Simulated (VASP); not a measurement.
# CaB6 (Pm-3) in VASP: further runs

CaB6 is run at these levels: PBE; tasks: single point, relaxation of cell and atoms.

All numbers are computed with VASP 6.6.1; they aren't measurements. Logs are shortened: lines on timing, memory, paths and dates and some standing lists are left out, and cuts for length are marked.

### 1 The cell of the first run

It takes space group Pm-3 (No. 200, cubic). Conventional cell: a = 4.629 Å, b = 4.629 Å, c = 4.629 Å, α = 90.00°, β = 90.00°, γ = 90.00°. Ca (site symmetry m-3) has 12 B at 2.46 Å within 3.2 Å. B (site symmetry mm2) has 1 B at 1.65 Å within 2.2 Å.

The cell was generated, and may not be a known phase.

### 2 Single point, PBE

The input, INCAR:

```
PREC     = Accurate       # precision mode
ENCUT    = 500            # plane-wave cutoff, eV
EDIFF    = 1E-6           # SCF threshold, eV
ISMEAR   = 0              # smearing method
SIGMA    = 0.2            # smearing width, eV
LREAL    = False          # projectors in reciprocal space
LASPH    = True           # aspherical terms in the spheres
NELM     = 120            # most SCF steps
ALGO     = Normal         # electronic algorithm
ISIF     = 2              # what is computed and relaxed
LWAVE    = False          # write WAVECAR
LCHARG   = True           # write CHGCAR
GGA      = PE             # functional
LELF     = True           # ELF
LVHAR    = True         
NBANDS   = 23             # bands
GGA_COMPAT= False
```

The input, KPOINTS:

```
Automatic mesh
0
Gamma
  4 4 4
```

The input, POSCAR:

```
CaB6
1.0
    4.6294765833      0.0000000000      0.0000000000
    0.0000000000      4.6294765833      0.0000000000
    0.0000000000      0.0000000000      4.6294765833
Ca B
1 6
Direct
    0.0000000000      0.0000000000      0.0000000000
    0.8215638724      0.5000000000      0.0000000000
    0.1784361276      0.5000000000      0.0000000000
    0.0000000000      0.8215638724      0.5000000000
    0.0000000000      0.1784361276      0.5000000000
    0.5000000000      0.0000000000      0.8215638724
    0.5000000000      0.0000000000      0.1784361276
```

Potentials or basis: VASP PAW PBE potentials, release 64 (Ca_sv, B).

Run with:

```
cat potpaw_PBE.64/Ca_sv/POTCAR potpaw_PBE.64/B/POTCAR > POTCAR
mpirun -np 1 vasp_std > vasp.out
```

OUTCAR:

```text
PREC = Accurate
   ENCUT = 500
   EDIFF = 1E-6
   ISMEAR = 0
   LREAL = False
   LASPH = True
   NELM = 120
   ISIF = 2
   GGA = PE

 ion  position               nearest neighbor table
   1  0.000  0.000  0.000-   2 2.46   3 2.46   4 2.46   5 2.46   6 2.46   7 2.46   4 2.46   5 2.46
                             2 2.46   3 2.46   6 2.46   7 2.46
   2  0.822  0.500  0.000-   3 1.65   1 2.46   1 2.46
   3  0.178  0.500  0.000-   2 1.65   1 2.46   1 2.46
   4  0.000  0.822  0.500-   5 1.65   1 2.46   1 2.46
   5  0.000  0.178  0.500-   4 1.65   1 2.46   1 2.46
   6  0.500  0.000  0.822-   7 1.65   1 2.46   1 2.46
   7  0.500  0.000  0.178-   6 1.65   1 2.46   1 2.46

  LATTYP: Found a simple cubic cell.
 ALAT       =     4.6294765833

  Lattice vectors:

 A1 = (   4.6294765833,   0.0000000000,   0.0000000000)
 A2 = (   0.0000000000,   4.6294765833,   0.0000000000)
 A3 = (   0.0000000000,   0.0000000000,   4.6294765833)

Analysis of symmetry for initial positions (statically):
=====================================================================
 Subroutine PRICEL returns:
 Original cell was already a primitive cell.

 Routine SETGRP: Setting up the symmetry group for a
 simple cubic supercell.

 Subroutine GETGRP returns: Found 24 space group operations
 (whereof 24 operations were pure point group operations)
 out of a pool of 48 trial point group operations.

The static configuration has the point symmetry T_h .

Analysis of symmetry for dynamics (positions and initial velocities):
=====================================================================
 Subroutine PRICEL returns:
 Original cell was already a primitive cell.

 Routine SETGRP: Setting up the symmetry group for a
 simple cubic supercell.

 Subroutine GETGRP returns: Found 24 space group operations
 (whereof 24 operations were pure point group operations)
 out of a pool of 48 trial point group operations.

The dynamic configuration has the point symmetry T_h .

 Subroutine INISYM returns: Found 24 space group operations
 (whereof 24 operations are pure point group operations),
 and found     1 'primitive' translations

----------------------------------------------------------------------------------------

                                     Primitive cell

  volume of cell :      99.2192

  direct lattice vectors                    reciprocal lattice vectors
     4.629476583  0.000000000  0.000000000     0.216007141  0.000000000  0.000000000
     0.000000000  4.629476583  0.000000000     0.000000000  0.216007141  0.000000000
     0.000000000  0.000000000  4.629476583     0.000000000  0.000000000  0.216007141

  length of vectors
     4.629476583  4.629476583  4.629476583     0.216007141  0.216007141  0.216007141

  position of ions in fractional coordinates (direct lattice)
     0.000000000  0.000000000  0.000000000
     0.821563872  0.500000000  0.000000000
     0.178436128  0.500000000  0.000000000
     0.000000000  0.821563872  0.500000000
     0.000000000  0.178436128  0.500000000
     0.500000000  0.000000000  0.821563872
     0.500000000  0.000000000  0.178436128

  ion indices of the primitive-cell ions
   primitive index   ion index
                 1           1
                 2           2
                 3           3
                 4           4
                 5           5
                 6           6
                 7           7

----------------------------------------------------------------------------------------

 KPOINTS: Automatic mesh

Automatic generation of k-mesh.
 Grid dimensions read from file:
 generate k-points for:    4    4    4

 Generating k-lattice:

  Cartesian coordinates                     Fractional coordinates (reciprocal lattice)
     0.054001785  0.000000000  0.000000000     0.250000000  0.000000000  0.000000000
     0.000000000  0.054001785  0.000000000     0.000000000  0.250000000  0.000000000
     0.000000000  0.000000000  0.054001785     0.000000000  0.000000000  0.250000000

  Length of vectors
     0.054001785  0.054001785  0.054001785

  Shift w.r.t. Gamma in fractional coordinates (k-lattice)
     0.000000000  0.000000000  0.000000000

 Subroutine IBZKPT returns following result:
 ===========================================

 Found     11 irreducible k-points:

 Following reciprocal coordinates:
            Coordinates               Weight
  0.000000  0.000000  0.000000      1.000000
  0.250000  0.000000  0.000000      6.000000
  0.500000  0.000000  0.000000      3.000000
  0.250000  0.250000  0.000000     12.000000
  0.500000  0.250000  0.000000      6.000000
 -0.250000  0.500000  0.000000      6.000000
  0.500000  0.500000  0.000000      3.000000
  0.250000  0.250000  0.250000      8.000000
  0.500000  0.250000  0.250000     12.000000
  0.500000  0.500000  0.250000      6.000000
  0.500000  0.500000  0.500000      1.000000
   k-points           NKPTS =     11   k-points in BZ     NKDIM =     11   number of bands    NBANDS=     23
   number of dos      NEDOS =    301   number of ions     NIONS =      7
   total plane-waves  NPLWV =  46656
   dimension x,y,z NGX =    36 NGY =   36 NGZ =   36
   dimension x,y,z NGXF=    72 NGYF=   72 NGZF=   72
   ions per type =               1   6
   NGX,Y,Z   is equivalent  to a cutoff of  12.93, 12.93, 12.93 a.u.
   NGXF,Y,Z  is equivalent  to a cutoff of  25.86, 25.86, 25.86 a.u.
 SYSTEM =  unknown system
   PREC   = accura    normal or accurate (medium, high low for compatibility)
   ISTART =      0    job   : 0-new  1-cont  2-samecut
   ICHARG =      2    charge: 1-file 2-atom 10-const
   ISPIN  =      1    spin polarized calculation?
   LNONCOLLINEAR =      F non collinear calculations
   LSORBIT =      F    spin-orbit coupling
   LASPH  =      T    aspherical Exc in radial PAW
   ENCUT  =  500.0 eV  36.75 Ry    6.06 a.u.   8.44  8.44  8.44*2*pi/ulx,y,z
   NELM   =    120;   NELMIN=  2; NELMDL= -5     # of ELM steps
   EDIFF  = 0.1E-05   stopping-criterion for ELM
   LREAL  =      F    real-space projection
   EDIFFG = 0.1E-04   stopping-criterion for IOM
   NSW    =      0    number of steps for IOM
   IBRION =     -1    ionic relax: 0-MD 1-quasi-New 2-CG
   NFREE  =      0    steps in history (QN), initial steepest desc. (CG)
   ISIF   =      2    stress and relaxation
   ISYM   =      2    0-nonsym 1-usesym 2-fastsym
   POTIM  = 0.5000    time-step for ionic-motion
   TEBEG  =    0.0;   TEEND  =   0.0 temperature during run
   PSTRESS=    0.0 pullay stress
   NELECT =      28.0000    total number of electrons
   NUPDOWN=      -1.0000    fix difference up-down
   EMIN   =  10.00;   EMAX   =-10.00  energy-range for DOS
   EFERMI =   0.00;   METHOD = LEGACY
   ISMEAR =     0;   SIGMA  =   0.20  broadening in eV -4-tet -1-fermi 0-gaus
   EFERMI_NEDOS =   21; number of points for ismear=-14 and -15
   IALGO  =     38    algorithm
   IMIX   =      4    mixing-type and parameters
     AMIX     =   0.40;   BMIX     =  1.00
     AMIX_MAG =   1.60;   BMIX_MAG =  1.00
  volume/ion in A,a.u.               =      14.17        95.65
  Fermi-wavevector in a.u.,A,eV,Ry     =   1.073814  2.029214 15.688550  1.153076
  Thomas-Fermi vector in A             =   2.209624
   LORBIT       =      0    0 simple, 1 ext, 2 COOP (PROOUT), +10 PAW based schemes
   GGA     = PE    functional components
   LHFCALC =     F    Hartree Fock is set to
   AEXX    =    0.0000 exact exchange contribution
   IVDW    =     0    specifies the selected vdW correction
   LEPSILON=     F    determine dielectric tensor
   LRPA    =     F    only Hartree local field effects (RPA)
 non-spin polarized calculation
 Gauss-broadening in eV      SIGMA  =   0.20
  energy-cutoff  :      500.00
  volume of cell :       99.22
 maximum number of plane-waves:      2542
 NGX is ok and might be reduce to    36

 number of electron      28.0000005 magnetization

 Free energy of the ion-electron system (eV)
  ---------------------------------------------------
  ext. energy  EPLUGINS =         0.00000000
  ---------------------------------------------------
  free energy    TOTEN  =       -25.80288487 eV

  energy without entropy =      -25.74520824  energy(sigma->0) =      -25.77404655

 E-fermi :   2.0001     XC(G=0):  -9.5054

 val. band max:        1.9757216613   @ k =   0.5000   0.5000   0.5000
 cond. band min:       2.0083657146   @ k =   0.5000   0.5000   0.2500
 fundamental gap:      0.0326440533
 Fermi energy:         2.0001075964

 k-point     1 :       0.0000    0.0000    0.0000
  band No.  band energies     occupation
      1     -35.9062      2.00000
      2     -17.3002      2.00000
      3     -17.3002      2.00000
      4     -17.3002      2.00000
      5      -8.2272      2.00000
      6      -5.6375      2.00000
[... 15 lines left out ...]
     22       4.5393      0.00000
     23       7.5025      0.00000

 k-point     2 :       0.2500    0.0000    0.0000
  band No.  band energies     occupation
      1     -35.9057      2.00000
      2     -17.3383      2.00000
      3     -17.2995      2.00000
      4     -17.2974      2.00000
      5      -7.8953      2.00000
      6      -5.8326      2.00000
[... 15 lines left out ...]
     22       5.7491      0.00000
     23       6.9388      0.00000

 k-point     3 :       0.5000    0.0000    0.0000
  band No.  band energies     occupation
      1     -35.9052      2.00000
      2     -17.3756      2.00000
      3     -17.2988      2.00000
      4     -17.2946      2.00000
      5      -7.4013      2.00000
      6      -6.2481      2.00000
[... 15 lines left out ...]
     22       6.3851      0.00000
     23       6.7806      0.00000
[... 157 lines left out ...]
 k-point    10 :       0.5000    0.5000    0.2500
  band No.  band energies     occupation
      1     -35.9038      2.00000
      2     -17.3685      2.00000
      3     -17.3665      2.00000
      4     -17.3295      2.00000
      5      -6.0413      2.00000
      6      -5.7444      2.00000
[... 15 lines left out ...]
     22       6.8370      0.00000
     23       6.8651      0.00000

 k-point    11 :       0.5000    0.5000    0.5000
  band No.  band energies     occupation
      1     -35.9033      2.00000
      2     -17.3649      2.00000
      3     -17.3649      2.00000
      4     -17.3649      2.00000
      5      -5.5309      2.00000
      6      -5.5309      2.00000
[... 15 lines left out ...]
     22       6.3863      0.00000
     23       6.3863      0.00000

------------------------ aborting loop because EDIFF is reached ----------------------------------------

  FORCE on cell =-STRESS in cart. coord.  units (eV):
  Direction    XX          YY          ZZ          XY          YZ          ZX
  --------------------------------------------------------------------------------------
  -------------------------------------------------------------------------------------
  Total        0.1695248      0.1695248      0.1695248     -0.0000000     -0.0000000      0.0000000
  in kB        2.7374620      2.7374620      2.7374620     -0.0000000     -0.0000000      0.0000000
  external PRESSURE =       2.7374620 kB  Pullay stress =       0.0000000 kB

 VOLUME and BASIS-vectors are now :
 -----------------------------------------------------------------------------
  energy-cutoff  :      500.00
  volume of cell :       99.22
      direct lattice vectors                 reciprocal lattice vectors
     4.629476583  0.000000000  0.000000000     0.216007141  0.000000000  0.000000000
     0.000000000  4.629476583  0.000000000     0.000000000  0.216007141  0.000000000
     0.000000000  0.000000000  4.629476583     0.000000000  0.000000000  0.216007141

 POSITION                                       TOTAL-FORCE (eV/Angst)
 -----------------------------------------------------------------------------------
      0.00000      0.00000      0.00000        -0.000000      0.000000      0.000000
      3.80341      2.31474      0.00000        -0.035414      0.000000      0.000000
      0.82607      2.31474      0.00000         0.035414      0.000000     -0.000000
      0.00000      3.80341      2.31474        -0.000000     -0.035414     -0.000000
      0.00000      0.82607      2.31474        -0.000000      0.035414      0.000000
      2.31474      0.00000      3.80341        -0.000000      0.000000     -0.035414
      2.31474      0.00000      0.82607        -0.000000      0.000000      0.035414
 -----------------------------------------------------------------------------------
    total drift:                                0.000000      0.000000      0.000000

  FREE ENERGIE OF THE ION-ELECTRON SYSTEM (eV)
  ---------------------------------------------------
  free  energy   TOTEN  =       -25.8028848716 eV

  energy  without entropy=      -25.7452082360  energy(sigma->0) =      -25.77404655
```

Run time: 25 s. Hardware: 1 thread of Intel Xeon 8259CL, shared host; peak memory 0.21 GiB.

Results:

```yaml
Free_energy: -25.8029 eV
Pressure: 0.3 GPa
Largest_force: 0.035 eV/Å
Band_gap_on_the_k_mesh: zero (bands 14 and 15 overlap by 1.06 eV)
```

Forces in eV/Å, atoms in the order of the input:
```
Ca   0.000  0.000  0.000
B   -0.035  0.000  0.000
B    0.035  0.000  0.000
B    0.000 -0.035  0.000
B    0.000  0.035  0.000
B    0.000  0.000 -0.035
B    0.000  0.000  0.035
```

### 3 Relaxation of cell and atoms, PBE

This run uses another cell than the first one, of 10.52 Å³/atom.

The input, INCAR:

```
ALGO     = Normal         # electronic algorithm
EDIFF    = 1E-7           # SCF threshold, eV
EDIFFG   = -0.08          # ionic threshold
ENCUT    = 500            # plane-wave cutoff, eV
GGA      = PE             # functional
GGA_COMPAT= F            
IBRION   = 2              # ionic algorithm
ISIF     = 3              # what is computed and relaxed
ISMEAR   = 0              # smearing method
LASPH    = T              # aspherical terms in the spheres
LCHARG   = F              # write CHGCAR
LREAL    = F              # projectors in reciprocal space
LWAVE    = F              # write WAVECAR
NELM     = 120            # most SCF steps
NELMIN   = 4            
NSW      = 36             # ionic steps
PREC     = Accurate       # precision mode
SIGMA    = 0.2            # smearing width, eV
```

The input, KPOINTS:

```
k-points
0
Gamma
  4 4 4
```

The input, POSCAR:

```
CaB6
1.0
    4.1915402000      0.0000000000      0.0000000000
    0.0000000000      4.1915402000      0.0000000000
    0.0000000000      0.0000000000      4.1915402000
Ca B
1 6
Direct
    0.0000000000      0.0000000000      0.0000000000
    0.8143887100      0.5000000000      0.0000000000
    0.1856112900      0.5000000000      0.0000000000
    0.0000000000      0.8143887100      0.5000000000
    0.0000000000      0.1856112900      0.5000000000
    0.5000000000      0.0000000000      0.8143887100
    0.5000000000      0.0000000000      0.1856112900
```

Potentials or basis: VASP PAW PBE potentials, release 64 (Ca_sv, B).

Run with:

```
cat potpaw_PBE.64/Ca_sv/POTCAR potpaw_PBE.64/B/POTCAR > POTCAR
mpirun -np 1 vasp_std > vasp.out
```

It took 2.4 min on 1 thread of Intel Xeon (Emerald Rapids), shared host; peak memory 0.18 GiB.

Results (log left out):

- Free energy: -25.7933 eV
- Relaxed volume: 14.37 Å³/atom
- Relaxed cell: a = 4.651 Å, b = 4.651 Å, c = 4.651 Å, α = 90.00°, β = 90.00°, γ = 90.00°
- Space group after relaxing (to 0.1 Å): Pm-3 (No. 200)
- Energy gained by relaxing: 239.3 meV/atom
- Ionic steps: 9
- Pressure after relaxing: -0.3 GPa
- Largest force after relaxing: 0.027 eV/Å
- Band gap on the k mesh: zero (bands 14 and 15 overlap by 1.05 eV)

Forces on the atoms (eV/Å):
```
Ca   0.000  0.000  0.000
B   -0.027  0.000  0.000
B    0.027  0.000  0.000
B    0.000 -0.027  0.000
B    0.000  0.027  0.000
B    0.000  0.000 -0.027
B    0.000  0.000  0.027
```

Step by step:
| step | energy change (eV) | largest force (eV/Å) | pressure (GPa) | volume (Å³) |
| --- | --- | --- | --- | --- |
| 1 | 0.0000 | 2.6815 | 29.90 | 73.64 |
| 2 | -0.9989 | 0.6547 | -8.19 | 96.61 |
| 3 | -1.4277 | 0.2687 | 1.70 | 86.08 |
| 4 | -1.4278 | 0.2891 | 1.35 | 86.34 |
| 5 | -1.4606 | 0.3663 | 0.88 | 87.74 |
| 6 | -1.5575 | 0.4432 | -0.36 | 92.01 |
| 7 | -1.6731 | 0.1041 | -0.86 | 100.96 |
| 8 | -1.6315 | 0.6969 | 2.23 | 99.19 |
| 9 | -1.6753 | 0.0273 | -0.33 | 100.62 |

Final structure:
```yaml
crystal:
  lattice:
    - [4.65117, 0.00000, 0.00000]
    - [0.00000, 4.65117, 0.00000]
    - [0.00000, 0.00000, 4.65117]
  atoms:
    - { symbol: Ca, position: [0.00000, 0.00000, 0.00000] }
    - { symbol: B, position: [0.82244, 0.50000, 0.00000] }
    - { symbol: B, position: [0.17756, 0.50000, 0.00000] }
    - { symbol: B, position: [0.00000, 0.82244, 0.50000] }
    - { symbol: B, position: [0.00000, 0.17756, 0.50000] }
    - { symbol: B, position: [0.50000, 0.00000, 0.82244] }
    - { symbol: B, position: [0.50000, 0.00000, 0.17756] }
```

Levels at points of the mesh, in eV from the Fermi level:
| k point | band 11 | band 12 | band 13 | band 14 | band 15 | band 16 | band 17 | band 18 |
| --- | --- | --- | --- | --- | --- | --- | --- | --- |
| (0.00, 0.00, 0.00) | -1.38 | -0.24 | -0.24 | 0.21 | 0.21 | 0.21 | 1.16 | 1.16 |
| (0.50, 0.00, 0.00) | -2.19 | -2.10 | -2.04 | -1.55 | -0.62 | 1.57 | 1.60 | 2.27 |
| (0.50, 0.50, 0.00) | -2.44 | -1.89 | -1.88 | -0.35 | -0.24 | 1.80 | 1.99 | 2.19 |
| (0.50, 0.50, 0.50) | -3.65 | -0.31 | -0.03 | -0.03 | 1.51 | 1.51 | 1.51 | 2.61 |

Caveat: the k points lie up to 0.34 Å⁻¹ apart in the final cell, too coarse for converged energies and pressures of a metal; the volume moved by over 15 % at a fixed basis, so the end points are rough.

The gap in the log of VASP goes by the Fermi energy; the results here count the filled bands.